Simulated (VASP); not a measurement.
Fe3N2, 5 atoms in the cell. The structure is trigonal, space group P-3m1 (No. 164). Conventional cell: a = 2.942 Å, b = 2.942 Å, c = 6.239 Å, α = 90.00°, β = 90.00°, γ = 120.00°. Within 3.0 Å of Fe (site symmetry -3m) lie 6 N at 2.21 Å and 12 Fe at 2.67 to 2.94 Å. Within 2.4 Å of Fe (site symmetry 3m) lie 3 N at 1.82 Å. Within 2.4 Å of N (site symmetry 3m) lie 6 Fe at 1.82 to 2.21 Å. 

- Program: VASP 6.6.1
- Task: single point
- Functional: PBE
- Potentials or basis: VASP PAW PBE potentials, release 64 (Fe_sv, N_h)
- Cutoff: 1330 eV
- k mesh: 6 × 6 × 4
- Occupations: gaussian, width 0.1 eV
- Spin: collinear spin, ferrimagnetic start
- Starting moments: [2.9, -0.8, -0.8, 0.0, 0.0] μB
- Dipole correction: no
- Further INCAR settings: ALGO = Normal; EDIFF = 1e-06; NBANDS = 41

Potentials or basis: VASP PAW PBE potentials, release 64 (Fe_sv, N_h).

Run with:

```bash
$ cat potpaw_PBE.64/Fe_sv/POTCAR potpaw_PBE.64/N_h/POTCAR > POTCAR
$ mpirun -np 1 vasp_std > vasp.out
```

Hardware: 1 thread of Intel(R) Xeon(R) 6975P-C (Granite Rapids) (shared host).

Q: Estimate the wall time of this run.

A: Wall time 4.3 min on 1 thread of Intel(R) Xeon(R) 6975P-C (Granite Rapids), on a shared host, peak memory 0.55 GiB. Counts: scf iterations 18, k points 24.
